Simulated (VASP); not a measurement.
# InGaSeS4 (I-4) in VASP: a series of runs

InGaSeS4 is run at these levels: PBE; tasks: single point.

Everything below comes from runs of VASP 6.6.1. Logs are shortened: lines on timing, memory, paths and dates and some standing lists are left out, and cuts for length are marked.

## 1. The cell of the first run

Symmetry: I-4, No. 82, tetragonal system. The conventional cell has a = 6.150 Å, b = 6.150 Å, c = 9.484 Å, α = 90.00°, β = 90.00°, γ = 90.00°. In (site symmetry -4) has 4 S at 2.52 Å within 3.3 Å. Within 3.0 Å of Ga (site symmetry -4) lie 4 S at 2.30 Å. Within 3.4 Å of Se (site symmetry -4) lie 4 S at 2.60 Å. S (site symmetry 1) has 1 Ga at 2.30 Å and 1 In at 2.52 Å and 1 Se at 2.60 Å within 3.0 Å.

The cell was generated, and may not be a known phase.

## 2. Single point, PBE

Contents of INCAR:

```
SYSTEM = InGaSeS4
PREC = Accurate ; ENCUT = 500
EDIFF = 1E-6 ; ISMEAR = 0
SIGMA = 0.15 ; LREAL = .FALSE.
LASPH = .TRUE. ; NELM = 120
ALGO = Normal ; ISIF = 2
LWAVE = .FALSE. ; LCHARG = .FALSE.
GGA = PE ; NBANDS = 37
GGA_COMPAT = .FALSE.
```

Contents of KPOINTS:

```
Automatic mesh
0
G
  3 3 3
  0 0 0
```

Contents of POSCAR:

```
InGaSeS4
1.0
   -3.0752020506      3.0752020506      4.7421859925
    3.0752020506     -3.0752020506      4.7421859925
    3.0752020506      3.0752020506     -4.7421859925
In Ga Se S
1 1 1 4
Direct
    0.7500000000      0.2500000000      0.5000000000
    0.0000000000      0.0000000000      0.0000000000
    0.5000000000      0.5000000000      0.0000000000
    0.3478874594      0.3498747721      0.4609359615
    0.8889388106      0.8869514978      0.5390640385
    0.6501252279      0.1110611894     -0.0019873128
    0.1130485022      0.6521125406      1.0019873128
```

Potentials or basis: VASP PAW PBE potentials, release 64 (In_d, Ga_d, Se, S).

Run with:

```console
$ cat potpaw_PBE.64/In_d/POTCAR potpaw_PBE.64/Ga_d/POTCAR potpaw_PBE.64/Se/POTCAR potpaw_PBE.64/S/POTCAR > POTCAR
$ mpirun -np 1 vasp_std > vasp.out
```

OUTCAR:

```text
SYSTEM = InGaSeS4
   PREC = Accurate
   ENCUT = 500
   EDIFF = 1E-6
   ISMEAR = 0
   LREAL = .FALSE.
   LASPH = .TRUE.
   NELM = 120
   ISIF = 2
   GGA = PE

 ion  position               nearest neighbor table
   1  0.750  0.250  0.500-   4 2.52   7 2.52   6 2.52   5 2.52
   2  0.000  0.000  0.000-   5 2.30   6 2.30   4 2.30   7 2.30
   3  0.500  0.500  0.000-   7 2.60   5 2.60   6 2.60   4 2.60
   4  0.348  0.350  0.461-   2 2.30   1 2.52   3 2.60
   5  0.889  0.887  0.539-   2 2.30   1 2.52   3 2.60
   6  0.650  0.111  0.998-   2 2.30   1 2.52   3 2.60
   7  0.113  0.652  0.002-   2 2.30   1 2.52   3 2.60

  LATTYP: Found a body centered tetragonal cell.
 ALAT       =     6.1504041012
 C/A-ratio  =     1.5420729807

  Lattice vectors:

 A1 = (  -3.0752020506,   3.0752020506,   4.7421859925)
 A2 = (   3.0752020506,  -3.0752020506,   4.7421859925)
 A3 = (   3.0752020506,   3.0752020506,  -4.7421859925)

Analysis of symmetry for initial positions (statically):
=====================================================================
 Subroutine PRICEL returns:
 Original cell was already a primitive cell.

 Routine SETGRP: Setting up the symmetry group for a
 body centered tetragonal supercell.

 Subroutine GETGRP returns: Found  4 space group operations
 (whereof  4 operations were pure point group operations)
 out of a pool of 16 trial point group operations.

The static configuration has the point symmetry S_4 .

Analysis of symmetry for dynamics (positions and initial velocities):
=====================================================================
 Subroutine PRICEL returns:
 Original cell was already a primitive cell.

 Routine SETGRP: Setting up the symmetry group for a
 body centered tetragonal supercell.

 Subroutine GETGRP returns: Found  4 space group operations
 (whereof  4 operations were pure point group operations)
 out of a pool of 16 trial point group operations.

The dynamic configuration has the point symmetry S_4 .

 Subroutine INISYM returns: Found  4 space group operations
 (whereof  4 operations are pure point group operations),
 and found     1 'primitive' translations

----------------------------------------------------------------------------------------

                                     Primitive cell

  volume of cell :     179.3849

  direct lattice vectors                    reciprocal lattice vectors
    -3.075202051  3.075202051  4.742185992     0.000000000  0.162590943  0.105436607
     3.075202051 -3.075202051  4.742185992     0.162590943  0.000000000  0.105436607
     3.075202051  3.075202051 -4.742185992     0.162590943  0.162590943  0.000000000

  length of vectors
     6.434443511  6.434443511  6.434443511     0.193785171  0.193785171  0.229938316

  position of ions in fractional coordinates (direct lattice)
     0.750000000  0.250000000  0.500000000
     0.000000000  0.000000000  0.000000000
     0.500000000  0.500000000  0.000000000
     0.347887459  0.349874772  0.460935961
     0.888938811  0.886951498  0.539064039
     0.650125228  0.111061189  0.998012687
     0.113048502  0.652112541  0.001987313

  ion indices of the primitive-cell ions
   primitive index   ion index
                 1           1
                 2           2
                 3           3
                 4           4
                 5           5
                 6           6
                 7           7

----------------------------------------------------------------------------------------

 KPOINTS: Automatic mesh

Automatic generation of k-mesh.
 Grid dimensions read from file:
 generate k-points for:    3    3    3

 Generating k-lattice:

  Cartesian coordinates                     Fractional coordinates (reciprocal lattice)
     0.000000000  0.054196981  0.035145536     0.333333333  0.000000000 -0.000000000
     0.054196981  0.000000000  0.035145536     0.000000000  0.333333333 -0.000000000
     0.054196981  0.054196981  0.000000000     0.000000000  0.000000000  0.333333333

  Length of vectors
     0.064595057  0.064595057  0.076646105

  Shift w.r.t. Gamma in fractional coordinates (k-lattice)
     0.000000000  0.000000000  0.000000000

 Subroutine IBZKPT returns following result:
 ===========================================

 Found      6 irreducible k-points:

 Following reciprocal coordinates:
            Coordinates               Weight
  0.000000  0.000000  0.000000      1.000000
  0.333333 -0.000000  0.000000      8.000000
  0.333333  0.333333  0.000000      8.000000
 -0.333333  0.333333  0.000000      4.000000
 -0.333333  0.333333  0.333333      4.000000
 -0.333333 -0.333333  0.333333      2.000000
   k-points           NKPTS =      6   k-points in BZ     NKDIM =      6   number of bands    NBANDS=     37
   number of dos      NEDOS =    301   number of ions     NIONS =      7
   total plane-waves  NPLWV = 110592
   dimension x,y,z NGX =    48 NGY =   48 NGZ =   48
   dimension x,y,z NGXF=    96 NGYF=   96 NGZF=   96
[... 36 lines left out ...]
  Thomas-Fermi vector in A             =   2.247113
   LORBIT       =      0    0 simple, 1 ext, 2 COOP (PROOUT), +10 PAW based schemes
   GGA     = PE    functional components
   LHFCALC =     F    Hartree Fock is set to
   AEXX    =    0.0000 exact exchange contribution
   IVDW    =     0    specifies the selected vdW correction
   LEPSILON=     F    determine dielectric tensor
   LRPA    =     F    only Hartree local field effects (RPA)
 non-spin polarized calculation
 Gauss-broadening in eV      SIGMA  =   0.15
  energy-cutoff  :      500.00
  volume of cell :      179.38
 maximum number of plane-waves:      4585
   NGX = 23   NGY = 23   NGZ = 23

 number of electron      56.0000007 magnetization

 Free energy of the ion-electron system (eV)
  ---------------------------------------------------
  ext. energy  EPLUGINS =         0.00000000
  ---------------------------------------------------
  free energy    TOTEN  =       -26.85685582 eV

  energy without entropy =      -26.85684931  energy(sigma->0) =      -26.85685256

 E-fermi :   3.5626     XC(G=0):  -8.7793

 val. band max:        3.1137766907   @ k =   0.3333  -0.0000   0.0000
 cond. band min:       3.9970327057   @ k =  -0.3333   0.3333   0.3333
 fundamental gap:      0.8832560150
 Fermi energy:         3.5625805371

 k-point     1 :       0.0000    0.0000    0.0000
  band No.  band energies     occupation
      1     -11.7423      2.00000
      2     -11.6700      2.00000
      3     -11.6700      2.00000
      4     -11.4843      2.00000
      5     -11.4728      2.00000
      6     -11.4389      2.00000
[... 29 lines left out ...]
     36       9.2839      0.00000
     37      10.0387      0.00000

 k-point     2 :       0.3333   -0.0000    0.0000
  band No.  band energies     occupation
      1     -11.7514      2.00000
      2     -11.7086      2.00000
      3     -11.6592      2.00000
      4     -11.5326      2.00000
      5     -11.4626      2.00000
      6     -11.4351      2.00000
[... 29 lines left out ...]
     36       8.9038      0.00000
     37       9.4433      0.00000

 k-point     3 :       0.3333    0.3333    0.0000
  band No.  band energies     occupation
      1     -11.7865      2.00000
      2     -11.7128      2.00000
      3     -11.6148      2.00000
      4     -11.5695      2.00000
      5     -11.4568      2.00000
      6     -11.4493      2.00000
[... 29 lines left out ...]
     36       8.7189      0.00000
     37       9.3173      0.00000

 k-point     4 :      -0.3333    0.3333    0.0000
  band No.  band energies     occupation
      1     -11.7828      2.00000
      2     -11.7200      2.00000
      3     -11.6294      2.00000
      4     -11.5297      2.00000
      5     -11.4645      2.00000
      6     -11.4517      2.00000
[... 29 lines left out ...]
     36       9.0121      0.00000
     37       9.1933      0.00000

 k-point     5 :      -0.3333    0.3333    0.3333
  band No.  band energies     occupation
      1     -11.7594      2.00000
      2     -11.6894      2.00000
      3     -11.6578      2.00000
      4     -11.5833      2.00000
      5     -11.4480      2.00000
      6     -11.4282      2.00000
[... 29 lines left out ...]
     36       8.6291      0.00000
     37       9.2709      0.00000

 k-point     6 :      -0.3333   -0.3333    0.3333
  band No.  band energies     occupation
      1     -11.7348      2.00000
      2     -11.6684      2.00000
      3     -11.6684      2.00000
      4     -11.6195      2.00000
      5     -11.4281      2.00000
      6     -11.4281      2.00000
[... 29 lines left out ...]
     36       9.0617      0.00000
     37       9.7843      0.00000

------------------------ aborting loop because EDIFF is reached ----------------------------------------

  FORCE on cell =-STRESS in cart. coord.  units (eV):
  Direction    XX          YY          ZZ          XY          YZ          ZX
  --------------------------------------------------------------------------------------
  -------------------------------------------------------------------------------------
  Total        0.1523028      0.1523028     -0.2055623     -0.0000002      0.0000000      0.0000000
  in kB        1.3602938      1.3602938     -1.8359811     -0.0000014      0.0000000      0.0000000
  external PRESSURE =       0.2948688 kB  Pullay stress =       0.0000000 kB

 VOLUME and BASIS-vectors are now :
 -----------------------------------------------------------------------------
  energy-cutoff  :      500.00
  volume of cell :      179.38
      direct lattice vectors                 reciprocal lattice vectors
    -3.075202051  3.075202051  4.742185992     0.000000000  0.162590943  0.105436607
     3.075202051 -3.075202051  4.742185992     0.162590943  0.000000000  0.105436607
     3.075202051  3.075202051 -4.742185992     0.162590943  0.162590943  0.000000000

 POSITION                                       TOTAL-FORCE (eV/Angst)
 -----------------------------------------------------------------------------------
     -0.00000      3.07520      2.37109         0.000000     -0.000000     -0.000000
      0.00000      0.00000      0.00000        -0.000000     -0.000000     -0.000000
      0.00000      0.00000      4.74219         0.000000     -0.000000     -0.000000
      1.42358      1.41136      1.12307         0.007650      0.076982      0.065961
      1.65162      1.66384      5.86526        -0.007650     -0.076982      0.065961
      1.41136      4.72682     -1.12307         0.076982     -0.007650     -0.065961
      1.66384     -1.65162      3.61911        -0.076982      0.007650     -0.065961
 -----------------------------------------------------------------------------------
    total drift:                               -0.000002     -0.000003     -0.000003

  FREE ENERGIE OF THE ION-ELECTRON SYSTEM (eV)
  ---------------------------------------------------
  free  energy   TOTEN  =       -26.8568558224 eV

  energy  without entropy=      -26.8568493069  energy(sigma->0) =      -26.85685256
```

Run time: 66 s. Hardware: 1 thread of Intel Xeon 8481C, shared host; peak memory 0.34 GiB.

What came out:

* Free energy: -26.8569 eV
* Pressure: 0.0 GPa
* Largest force: 0.102 eV/Å
* Band gap on the k mesh: 0.88 eV (least direct gap 0.95 eV)

Forces in eV/Å, atoms in the order of the input:
```
In   0.000  0.000  0.000
Ga   0.000  0.000  0.000
Se   0.000  0.000  0.000
S    0.008  0.077  0.066
S   -0.008 -0.077  0.066
S    0.077 -0.008 -0.066
S   -0.077  0.008 -0.066
```

Levels at points of the mesh, in eV from the valence-band top:
| k point | band 26 | band 27 | band 28 | band 29 | band 30 | band 31 |
| --- | --- | --- | --- | --- | --- | --- |
| (0.00, 0.00, 0.00) | -1.39 | -1.04 | -0.46 | 1.70 | 1.70 | 1.70 |

Caveat: spin-orbit coupling is left out, which moves the levels of the heavy elements. A k mesh can miss the band edges.

## 3. Single point, PBE

Contents of INCAR:

```
PREC     = Accurate       # precision mode
ENCUT    = 500            # plane-wave cutoff, eV
EDIFF    = 1E-6           # SCF threshold, eV
ISMEAR   = 0              # smearing method
SIGMA    = 0.1            # smearing width, eV
LREAL    = F              # projectors in reciprocal space
LASPH    = T              # aspherical terms in the spheres
NELM     = 120            # most SCF steps
ALGO     = Normal         # electronic algorithm
ISIF     = 2              # what is computed and relaxed
LWAVE    = F              # write WAVECAR
LCHARG   = F              # write CHGCAR
GGA      = PE             # functional
NBANDS   = 37             # bands
GGA_COMPAT= F
```

Contents of KPOINTS:

```
Automatic mesh
0
Gamma
  4 4 4
```

Contents of POSCAR:

```
InGaSeS4
1.0
   -3.2473620019      3.2473620019      4.2517713546
    3.2473620019     -3.2473620019      4.2517713546
    3.2473620019      3.2473620019     -4.2517713546
In Ga Se S
1 1 1 4
Direct
    0.5000000000      0.5000000000      0.0000000000
    0.7500000000      0.2500000000      0.5000000000
    0.0000000000      0.0000000000      0.0000000000
    0.4052073768      0.3528095811      0.5055772094
    0.8472323718      0.8996301674      0.4944227906
    0.6471904189      0.1527676282      0.0523977956
    0.1003698326      0.5947926232      0.9476022044
```

Potentials or basis: VASP PAW PBE potentials, release 64 (In_d, Ga_d, Se, S).

Run with:

```console
$ cat potpaw_PBE.64/In_d/POTCAR potpaw_PBE.64/Ga_d/POTCAR potpaw_PBE.64/Se/POTCAR potpaw_PBE.64/S/POTCAR > POTCAR
$ mpirun -np 1 vasp_std > vasp.out
```

Run time: 2 min. Hardware: 1 thread of Intel Xeon (Emerald Rapids), shared host; peak memory 0.38 GiB.

Results (log left out):

| Item | Value |
| --- | --- |
| Free energy | -26.7907 eV |
| Pressure | 0.2 GPa |
| Largest force | 0.031 eV/Å |
| Band gap on the k mesh | 0.49 eV (least direct gap 0.64 eV) |

Forces in eV/Å, atoms in the order of the input:
```
In   0.000  0.000  0.000
Ga   0.000  0.000  0.000
Se   0.000  0.000  0.000
S    0.009 -0.013 -0.026
S   -0.009  0.013 -0.026
S   -0.013 -0.009  0.026
S    0.013  0.009  0.026
```

Stress tensor (GPa, compression positive):
```
 0.50  0.00  0.00
 0.00  0.50  0.00
 0.00  0.00 -0.27
```

Levels at points of the mesh, in eV from the valence-band top:
```
           k point  band 26  band 27  band 28  band 29  band 30  band 31
(0.00, 0.00, 0.00)    -1.77    -1.10    -0.19     1.62     1.62     2.06
(0.50, 0.00, 0.00)    -1.69    -1.31    -0.05     0.62     0.83     2.51
(0.50, 0.50, 0.00)    -1.72    -1.54    -0.82     1.03     1.53     2.82
(0.50, 0.50, 0.50)    -1.71    -1.54    -0.06     0.85     0.85     2.61
```

Caveat: spin-orbit coupling is left out, which moves the levels of the heavy elements.

## 4. Single point, PBE

Contents of INCAR:

```
SYSTEM = InGaSeS4
ALGO = Normal ; EDIFF = 1E-6
ENCUT = 500 ; GGA = PE
GGA_COMPAT = .FALSE. ; ISIF = 2
ISMEAR = 0 ; LASPH = .TRUE.
LCHARG = .FALSE. ; LREAL = .FALSE.
LWAVE = .FALSE. ; NBANDS = 37
NELM = 120 ; PREC = Accurate
SIGMA = 0.15
```

Contents of KPOINTS:

```
k-points
0
G
  3 3 3
  0 0 0
```

POSCAR is that of step 3.

Run with:

```console
$ cat potpaw_PBE.64/In_d/POTCAR potpaw_PBE.64/Ga_d/POTCAR potpaw_PBE.64/Se/POTCAR potpaw_PBE.64/S/POTCAR > POTCAR
$ mpirun -np 1 vasp_std > vasp.out
```

It took 31 s on 1 thread of Intel Xeon (Emerald Rapids), shared host; peak memory 0.34 GiB.

Results (log left out):

* Free energy: -26.7867 eV
* Pressure: 0.2 GPa
* Largest force: 0.032 eV/Å
* Band gap on the k mesh: 0.61 eV (least direct gap 0.66 eV)

Forces in eV/Å, atoms in the order of the input:
```
In   0.000  0.000  0.000
Ga   0.000  0.000  0.000
Se   0.000  0.000  0.000
S    0.029  0.003 -0.013
S   -0.029 -0.003 -0.013
S    0.003 -0.029  0.013
S   -0.003  0.029  0.013
```

Stress tensor (GPa, compression positive):
```
 0.36  0.00  0.00
 0.00  0.36  0.00
 0.00  0.00 -0.12
```

Levels at points of the mesh, in eV from the valence-band top:
| k point | band 25 | band 26 | band 27 | band 28 | band 29 | band 30 | band 31 | band 32 |
| --- | --- | --- | --- | --- | --- | --- | --- | --- |
| (0.00, 0.00, 0.00) | -1.77 | -1.77 | -1.10 | -0.18 | 1.63 | 1.63 | 2.06 | 2.69 |

Caveat: spin-orbit coupling is left out, which moves the levels of the heavy elements. A k mesh can miss the band edges.

## 5. Single point, PBE

This run uses another cell than the first one, of 25.41 Å³/atom.

Contents of INCAR:

```
SYSTEM = InGaSeS4
PREC = Accurate
ENCUT = 500
EDIFF = 1E-6
ISMEAR = 0
SIGMA = 0.1
LREAL = .FALSE.
LASPH = .TRUE.
NELM = 120
ALGO = Normal
ISIF = 2
LWAVE = .FALSE.
LCHARG = .FALSE.
GGA = PE
NBANDS = 37
GGA_COMPAT = .FALSE.
```

Contents of KPOINTS:

```
Automatic mesh
0
G
  4 4 4
  0 0 0
```

Contents of POSCAR:

```
InGaSeS4
1.0
    6.2013875137      0.0000000000      0.0000000000
    0.0000000000      6.2013875137      0.0000000000
   -3.1006937569     -3.1006937569      4.6258600558
In Ga Se S
1 1 1 4
Direct
    0.2500000000      0.7500000000      0.5000000000
    1.0000000000      0.0000000000      0.0000000000
    0.5000000000      0.5000000000      0.0000000000
    0.3517482687      0.3509962194      0.2393649789
    0.8876167102      0.8883687595      0.2393649789
    0.1116312405      0.6482517313      0.7606350211
    0.6490037806      0.1123832898      0.7606350211
```

Run with:

```console
$ cat potpaw_PBE.64/In_d/POTCAR potpaw_PBE.64/Ga_d/POTCAR potpaw_PBE.64/Se/POTCAR potpaw_PBE.64/S/POTCAR > POTCAR
$ mpirun -np 1 vasp_std > vasp.out
```

Wall time 1.8 min (1 thread of Intel Xeon 8481C, shared host); peak memory 0.38 GiB.

It converged, with:

- Free energy: -26.8247 eV
- Pressure: -0.1 GPa
- Largest force: 0.013 eV/Å
- Band gap on the k mesh: 0.51 eV

Forces on the atoms (eV/Å):
```
In   0.000  0.000  0.000
Ga   0.000  0.000  0.000
Se   0.000  0.000  0.000
S   -0.009 -0.004 -0.008
S    0.009  0.004 -0.008
S   -0.004  0.009  0.008
S    0.004 -0.009  0.008
```

Stress tensor (GPa, compression positive):
```
-0.03  0.00  0.00
 0.00 -0.03  0.00
 0.00  0.00 -0.11
```

Levels at points of the mesh, in eV from the valence-band top:
```
           k point  band 26  band 27  band 28  band 29  band 30  band 31
(0.00, 0.00, 0.00)    -1.52    -1.12    -0.56     1.59     1.59     1.62
(0.50, 0.00, 0.00)    -1.65    -1.12     0.00     0.51     0.84     2.41
(0.50, 0.50, 0.00)    -1.54    -1.48    -0.99     1.14     1.48     2.20
(0.00, 0.00, 0.50)    -1.87    -1.63    -0.41     0.95     0.95     2.51
```

Caveat: spin-orbit coupling is left out, which moves the levels of the heavy elements.

## 6. Overview

| cell | k mesh | smearing | gap on the mesh (eV) | pressure (GPa) | largest force (eV/Å) |
| --- | --- | --- | --- | --- | --- |
| a = 6.434 Å, angles 122.9, 122.9, 85.0°, 7 atoms, atomic positions A | 3 × 3 × 3 | gaussian 0.15 eV | 0.88 | 0.0 | 0.10 |
| a = 6.258 Å, angles 117.5, 117.5, 94.4°, 7 atoms, atomic positions B | 4 × 4 × 4 | gaussian 0.1 eV | 0.49 | 0.2 | 0.03 |
| a = 6.258 Å, angles 117.5, 117.5, 94.4°, 7 atoms, atomic positions B | 3 × 3 × 3 | gaussian 0.15 eV | 0.61 | 0.2 | 0.03 |
| a = 6.201, b = 6.201, c = 6.374 Å, angles 119.1, 119.1, 90.0°, 7 atoms, atomic positions C | 4 × 4 × 4 | gaussian 0.1 eV | 0.51 | -0.1 | 0.01 |

Alike in all rows: task single point; level PBE; potentials or basis VASP PAW PBE potentials, release 64 (In_d, Ga_d, Se, S); no spin polarisation; cutoff (eV) 500.

Caveats: spin-orbit coupling is left out, which moves the levels of the heavy elements.

Absolute energies hang on the potentials; compare differences alone.
